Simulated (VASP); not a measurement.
# In5AgSe8 (P-42m) in VASP: single point with PBE

Aim: the single point of In5AgSe8 with PBE.

All numbers are computed with VASP 6.6.1; they aren't measurements. Logs are shortened: lines on timing, memory, paths and dates and some standing lists are left out, and cuts for length are marked.

## (1) The cell of the first run

Symmetry: P-42m, No. 111, tetragonal system. Conventional cell: a = 5.905 Å, b = 5.905 Å, c = 12.078 Å, α = 90.00°, β = 90.00°, γ = 90.00°. Within 3.4 Å of In (site symmetry 2) lie 4 Se at 2.60 to 2.70 Å. In (site symmetry -42m) has 4 Se at 2.64 Å within 3.5 Å. Within 3.5 Å of Ag (site symmetry -42m) lie 4 Se at 2.68 Å. Within 3.5 Å of Se (site symmetry m) lie 3 In at 2.64 to 2.70 Å. Within 3.4 Å of Se (site symmetry m) lie 2 In at 2.60 Å and 1 Ag at 2.68 Å.

## (2) Single point, PBE

INCAR

```
  ALGO = Fast
  EDIFF = 1E-7
  ENCUT = 520
  GGA = PE
  ISIF = 2
  ISMEAR = 0
  LASPH = True
  LCHARG = False
  LREAL = False
  LWAVE = False
  NBANDS = 75
  NELM = 100
  PREC = Accurate
  SIGMA = 0.1
```

KPOINTS

```
k-points
0
Gamma
  4 4 2
```

POSCAR

```
In5AgSe8
1.0
    5.9049188671      0.0000000000      0.0000000000
    0.0000000000      5.9049188671      0.0000000000
    0.0000000000      0.0000000000     12.0783839437
In Ag Se
5 1 8
Direct
    0.0000000000      0.5000000000      0.2534868087
    0.5000000000      0.0000000000      0.7465131913
    0.0000000000      0.5000000000      0.7465131913
    0.5000000000      0.0000000000      0.2534868087
    0.5000000000      0.5000000000      0.0000000000
    0.0000000000      0.0000000000      0.5000000000
    0.2285391412      0.2285391412      0.1127753399
    0.2285391412      0.7714608588      0.8872246601
    0.7714608588      0.7714608588      0.1127753399
    0.7714608588      0.2285391412      0.8872246601
    0.7294767252      0.7294767252      0.6191473479
    0.7294767252      0.2705232748      0.3808526521
    0.2705232748      0.2705232748      0.6191473479
    0.2705232748      0.7294767252      0.3808526521
```

Potentials or basis: VASP PAW PBE potentials, release 64 (In_d, Ag, Se).

On the command line:

```console
> cat potpaw_PBE.64/In_d/POTCAR potpaw_PBE.64/Ag/POTCAR potpaw_PBE.64/Se/POTCAR > POTCAR
> mpirun -np 1 vasp_std > vasp.out
```

OUTCAR:

```text
EDIFF = 1E-7
   ENCUT = 520
   GGA = PE
   ISIF = 2
   ISMEAR = 0
   LASPH = True
   LREAL = False
   NELM = 100
   PREC = Accurate

 ion  position               nearest neighbor table
   1  0.000  0.500  0.253-  12 2.60  14 2.60   7 2.70   9 2.70
   2  0.500  0.000  0.747-  11 2.60  13 2.60   8 2.70  10 2.70
   3  0.000  0.500  0.747-  11 2.60  13 2.60   8 2.70  10 2.70
   4  0.500  0.000  0.253-  12 2.60  14 2.60   7 2.70   9 2.70
   5  0.500  0.500  0.000-   7 2.64   8 2.64   9 2.64  10 2.64
   6  0.000  0.000  0.500-  11 2.68  12 2.68  13 2.68  14 2.68
   7  0.229  0.229  0.113-   5 2.64   4 2.70   1 2.70
   8  0.229  0.771  0.887-   5 2.64   3 2.70   2 2.70
   9  0.771  0.771  0.113-   5 2.64   4 2.70   1 2.70
  10  0.771  0.229  0.887-   5 2.64   3 2.70   2 2.70
  11  0.729  0.729  0.619-   2 2.60   3 2.60   6 2.68
  12  0.729  0.271  0.381-   1 2.60   4 2.60   6 2.68
  13  0.271  0.271  0.619-   2 2.60   3 2.60   6 2.68
  14  0.271  0.729  0.381-   1 2.60   4 2.60   6 2.68

  LATTYP: Found a simple tetragonal cell.
 ALAT       =     5.9049188671
 C/A-ratio  =     2.0454783911

  Lattice vectors:

 A1 = (   5.9049188671,   0.0000000000,   0.0000000000)
 A2 = (   0.0000000000,   5.9049188671,   0.0000000000)
 A3 = (   0.0000000000,   0.0000000000,  12.0783839437)

Analysis of symmetry for initial positions (statically):
=====================================================================
 Subroutine PRICEL returns:
 Original cell was already a primitive cell.

 Routine SETGRP: Setting up the symmetry group for a
 simple tetragonal supercell.

 Subroutine GETGRP returns: Found  8 space group operations
 (whereof  8 operations were pure point group operations)
 out of a pool of 16 trial point group operations.

The static configuration has the point symmetry D_2d.

Analysis of symmetry for dynamics (positions and initial velocities):
=====================================================================
 Subroutine PRICEL returns:
 Original cell was already a primitive cell.

 Routine SETGRP: Setting up the symmetry group for a
 simple tetragonal supercell.

 Subroutine GETGRP returns: Found  8 space group operations
 (whereof  8 operations were pure point group operations)
 out of a pool of 16 trial point group operations.

The dynamic configuration has the point symmetry D_2d.

 Subroutine INISYM returns: Found  8 space group operations
 (whereof  8 operations are pure point group operations),
 and found     1 'primitive' translations

----------------------------------------------------------------------------------------

                                     Primitive cell

  volume of cell :     421.1499

  direct lattice vectors                    reciprocal lattice vectors
     5.904918867  0.000000000  0.000000000     0.169350337  0.000000000  0.000000000
     0.000000000  5.904918867  0.000000000     0.000000000  0.169350337  0.000000000
     0.000000000  0.000000000 12.078383944     0.000000000  0.000000000  0.082792533

  length of vectors
     5.904918867  5.904918867 12.078383944     0.169350337  0.169350337  0.082792533

  position of ions in fractional coordinates (direct lattice)
     0.000000000  0.500000000  0.253486809
     0.500000000  0.000000000  0.746513191
     0.000000000  0.500000000  0.746513191
     0.500000000  0.000000000  0.253486809
     0.500000000  0.500000000  0.000000000
     0.000000000  0.000000000  0.500000000
     0.228539141  0.228539141  0.112775340
     0.228539141  0.771460859  0.887224660
     0.771460859  0.771460859  0.112775340
     0.771460859  0.228539141  0.887224660
     0.729476725  0.729476725  0.619147348
     0.729476725  0.270523275  0.380852652
     0.270523275  0.270523275  0.619147348
     0.270523275  0.729476725  0.380852652

  ion indices of the primitive-cell ions
   primitive index   ion index
                 1           1
                 2           2
                 3           3
                 4           4
                 5           5
                 6           6
                 7           7
                 8           8
                 9           9
                10          10
                11          11
                12          12
                13          13
                14          14

----------------------------------------------------------------------------------------

 KPOINTS: k-points

Automatic generation of k-mesh.
 Grid dimensions read from file:
 generate k-points for:    4    4    2

 Generating k-lattice:

  Cartesian coordinates                     Fractional coordinates (reciprocal lattice)
     0.042337584  0.000000000  0.000000000     0.250000000  0.000000000  0.000000000
     0.000000000  0.042337584  0.000000000     0.000000000  0.250000000  0.000000000
     0.000000000  0.000000000  0.041396266     0.000000000  0.000000000  0.500000000

  Length of vectors
     0.042337584  0.042337584  0.041396266

  Shift w.r.t. Gamma in fractional coordinates (k-lattice)
     0.000000000  0.000000000  0.000000000

 Subroutine IBZKPT returns following result:
 ===========================================

 Found     12 irreducible k-points:

 Following reciprocal coordinates:
            Coordinates               Weight
  0.000000  0.000000  0.000000      1.000000
  0.250000  0.000000  0.000000      4.000000
  0.500000  0.000000  0.000000      2.000000
  0.250000  0.250000  0.000000      4.000000
  0.500000  0.250000  0.000000      4.000000
  0.500000  0.500000  0.000000      1.000000
  0.000000  0.000000  0.500000      1.000000
  0.250000  0.000000  0.500000      4.000000
  0.500000  0.000000  0.500000      2.000000
  0.250000  0.250000  0.500000      4.000000
  0.500000  0.250000  0.500000      4.000000
  0.500000  0.500000  0.500000      1.000000
   k-points           NKPTS =     12   k-points in BZ     NKDIM =     12   number of bands    NBANDS=     75
   number of dos      NEDOS =    301   number of ions     NIONS =     14
   total plane-waves  NPLWV = 207360
   dimension x,y,z NGX =    48 NGY =   48 NGZ =   90
   dimension x,y,z NGXF=    96 NGYF=   96 NGZF=  180
   ions per type =               5   1   8
   NGX,Y,Z   is equivalent  to a cutoff of  13.51, 13.51, 12.39 a.u.
   NGXF,Y,Z  is equivalent  to a cutoff of  27.03, 27.03, 24.78 a.u.
 SYSTEM =  unknown system
   PREC   = accura    normal or accurate (medium, high low for compatibility)
   ISTART =      0    job   : 0-new  1-cont  2-samecut
   ICHARG =      2    charge: 1-file 2-atom 10-const
   ISPIN  =      1    spin polarized calculation?
   LNONCOLLINEAR =      F non collinear calculations
   LSORBIT =      F    spin-orbit coupling
   LASPH  =      T    aspherical Exc in radial PAW
   ENCUT  =  520.0 eV  38.22 Ry    6.18 a.u.  10.98 10.98 22.46*2*pi/ulx,y,z
   NELM   =    100;   NELMIN=  2; NELMDL= -5     # of ELM steps
   EDIFF  = 0.1E-06   stopping-criterion for ELM
   LREAL  =      F    real-space projection
   EDIFFG = 0.1E-05   stopping-criterion for IOM
   NSW    =      0    number of steps for IOM
   IBRION =     -1    ionic relax: 0-MD 1-quasi-New 2-CG
   NFREE  =      0    steps in history (QN), initial steepest desc. (CG)
   ISIF   =      2    stress and relaxation
   ISYM   =      2    0-nonsym 1-usesym 2-fastsym
   POTIM  = 0.5000    time-step for ionic-motion
   TEBEG  =    0.0;   TEEND  =   0.0 temperature during run
   PSTRESS=    0.0 pullay stress
   NELECT =     124.0000    total number of electrons
   NUPDOWN=      -1.0000    fix difference up-down
   EMIN   =  10.00;   EMAX   =-10.00  energy-range for DOS
   EFERMI =   0.00;   METHOD = LEGACY
   ISMEAR =     0;   SIGMA  =   0.10  broadening in eV -4-tet -1-fermi 0-gaus
   EFERMI_NEDOS =   21; number of points for ismear=-14 and -15
   IALGO  =     68    algorithm
   IMIX   =      4    mixing-type and parameters
     AMIX     =   0.40;   BMIX     =  1.00
     AMIX_MAG =   1.60;   BMIX_MAG =  1.00
  volume/ion in A,a.u.               =      30.08       203.00
  Fermi-wavevector in a.u.,A,eV,Ry     =   1.089105  2.058110 16.138552  1.186150
  Thomas-Fermi vector in A             =   2.225301
   LORBIT       =      0    0 simple, 1 ext, 2 COOP (PROOUT), +10 PAW based schemes
   GGA     = PE    functional components
   LHFCALC =     F    Hartree Fock is set to
   AEXX    =    0.0000 exact exchange contribution
   IVDW    =     0    specifies the selected vdW correction
   LEPSILON=     F    determine dielectric tensor
   LRPA    =     F    only Hartree local field effects (RPA)
 non-spin polarized calculation
 RMM-DIIS sequential band-by-band and
 Gauss-broadening in eV      SIGMA  =   0.10
  energy-cutoff  :      520.00
  volume of cell :      421.15
 maximum number of plane-waves:     11400
 NGX is ok and might be reduce to    48
   NGX = 21   NGY = 21   NGZ = 45

 number of electron     123.9999999 magnetization

 Free energy of the ion-electron system (eV)
  ---------------------------------------------------
  ext. energy  EPLUGINS =         0.00000000
  ---------------------------------------------------
  free energy    TOTEN  =       -50.54396101 eV

  energy without entropy =      -50.54255332  energy(sigma->0) =      -50.54325716

 E-fermi :   3.2162     XC(G=0):  -8.6649

 val. band max:        3.0731051442   @ k =   0.5000   0.5000   0.5000
 cond. band min:       3.3205383738   @ k =   0.0000   0.0000   0.0000
 fundamental gap:      0.2474332296
 Fermi energy:         3.2162217667

 k-point     1 :       0.0000    0.0000    0.0000
  band No.  band energies     occupation
      1     -11.8603      2.00000
      2     -11.8400      2.00000
      3     -11.8400      2.00000
      4     -11.6318      2.00000
      5     -11.6317      2.00000
      6     -11.6057      2.00000
[... 66 lines left out ...]
     73       7.0640      0.00000
     74       7.2206      0.00000
[... 845 lines left out ...]
     73       7.8220      0.00000
     74       7.8934      0.00000
 [bands above 74 left out]

------------------------ aborting loop because EDIFF is reached ----------------------------------------

  FORCE on cell =-STRESS in cart. coord.  units (eV):
  Direction    XX          YY          ZZ          XY          YZ          ZX
  --------------------------------------------------------------------------------------
  -------------------------------------------------------------------------------------
  Total        0.1016817      0.1016817      0.1895150      0.0000000      0.0000000      0.0000000
  in kB        0.3868269      0.3868269      0.7209706      0.0000000      0.0000000      0.0000000
  external PRESSURE =       0.4982081 kB  Pullay stress =       0.0000000 kB

 VOLUME and BASIS-vectors are now :
 -----------------------------------------------------------------------------
  energy-cutoff  :      520.00
  volume of cell :      421.15
      direct lattice vectors                 reciprocal lattice vectors
     5.904918867  0.000000000  0.000000000     0.169350337  0.000000000  0.000000000
     0.000000000  5.904918867  0.000000000     0.000000000  0.169350337  0.000000000
     0.000000000  0.000000000 12.078383944     0.000000000  0.000000000  0.082792533

 POSITION                                       TOTAL-FORCE (eV/Angst)
 -----------------------------------------------------------------------------------
      0.00000      2.95246      3.06171         0.000000      0.000000      0.017823
      2.95246      0.00000      9.01667         0.000000      0.000000     -0.017823
      0.00000      2.95246      9.01667         0.000000      0.000000     -0.017823
      2.95246      0.00000      3.06171         0.000000     -0.000000      0.017823
      2.95246      2.95246      0.00000         0.000000      0.000000      0.000000
      0.00000      0.00000      6.03919         0.000000      0.000000      0.000000
      1.34951      1.34951      1.36214        -0.024308     -0.024308     -0.015503
      1.34951      4.55541     10.71624        -0.024308      0.024308      0.015503
      4.55541      4.55541      1.36214         0.024308      0.024308     -0.015503
      4.55541      1.34951     10.71624         0.024308     -0.024308      0.015503
      4.30750      4.30750      7.47830         0.007340      0.007340      0.013278
      4.30750      1.59742      4.60008         0.007340     -0.007340     -0.013278
      1.59742      1.59742      7.47830        -0.007340     -0.007340      0.013278
      1.59742      4.30750      4.60008        -0.007340      0.007340     -0.013278
 -----------------------------------------------------------------------------------
    total drift:                               -0.000000     -0.000000      0.000000

  FREE ENERGIE OF THE ION-ELECTRON SYSTEM (eV)
  ---------------------------------------------------
  free  energy   TOTEN  =       -50.5439610067 eV

  energy  without entropy=      -50.5425533186  energy(sigma->0) =      -50.54325716
```

Run time: 9.5 min. Hardware: 1 thread of Intel Xeon Platinum 8488C (Sapphire Rapids), shared host; peak memory 0.65 GiB.

What came out:

- Free energy: -50.5440 eV
- Pressure: 0.0 GPa
- Largest force: 0.038 eV/Å
- Band gap on the k mesh: 0.25 eV (least direct gap 0.35 eV)

Forces in eV/Å, atoms in the order of the input:
```
In   0.000  0.000  0.018
In   0.000  0.000 -0.018
In   0.000  0.000 -0.018
In   0.000  0.000  0.018
In   0.000  0.000  0.000
Ag   0.000  0.000  0.000
Se  -0.024 -0.024 -0.016
Se  -0.024  0.024  0.016
Se   0.024  0.024 -0.016
Se   0.024 -0.024  0.016
Se   0.007  0.007  0.013
Se   0.007 -0.007 -0.013
Se  -0.007 -0.007  0.013
Se  -0.007  0.007 -0.013
```

Levels at points of the mesh, in eV from the valence-band top:
```tsv
k point	band 59	band 60	band 61	band 62	band 63	band 64	band 65	band 66
(0.00, 0.00, 0.00)	-1.25	-0.47	-0.10	-0.10	0.25	1.65	1.75	2.10
(0.50, 0.00, 0.00)	-1.14	-0.80	-0.73	-0.53	1.97	2.29	2.42	2.43
(0.50, 0.50, 0.00)	-1.04	-0.65	-0.03	-0.03	1.00	1.00	1.22	2.23
(0.00, 0.00, 0.50)	-1.10	-1.01	-0.17	-0.17	1.13	1.24	1.87	2.17
(0.50, 0.00, 0.50)	-1.08	-0.94	-0.76	-0.62	2.05	2.30	2.31	2.49
(0.50, 0.50, 0.50)	-1.30	-0.98	0.00	0.00	1.40	1.55	1.55	1.70
```

Caveat: spin-orbit coupling is left out, which moves the levels of the heavy elements. A k mesh can miss the band edges.
